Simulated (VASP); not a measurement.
The system is AgI.

```
CELL_PARAMETERS angstrom
-2.32432 2.32432 3.29075
2.32432 -2.32432 3.29075
2.32432 2.32432 -3.29075
ATOMIC_POSITIONS crystal
Ag 0.25000 0.75000 0.50000
I 0.00000 0.00000 0.00000
```

Base run:

| Item | Value |
| --- | --- |
| Program | VASP 6.6.1 |
| Functional | PBE |
| Potentials or basis | VASP PAW PBE potentials, release 64 (Ag, I) |
| Cutoff | 500 eV |
| k mesh | 6 × 6 × 6 |
| Occupations | gaussian, width 0.01 eV |
| Spin | no spin polarisation |

Its results: band gap on the k mesh 1.34 eV; pressure 0.6 GPa.

The run is repeated on the same cell with these changes: k mesh from 6 × 6 × 6 to 3 × 3 × 3. What comes out?

Band gap on the k mesh 1.33 eV; pressure 1.1 GPa.

Caveats: some runs use coarse meshes; spin-orbit coupling is left out, which moves the levels of the heavy elements.

Time and hardware: of two timed runs behind this (PBE single point; inputs of 2 atoms), the shorter needed 18 s of wall time and the longer 42 s, on one MPI rank of Intel Xeon Platinum 8375C (Ice Lake). The hosts were shared with other jobs, which can slow a run.
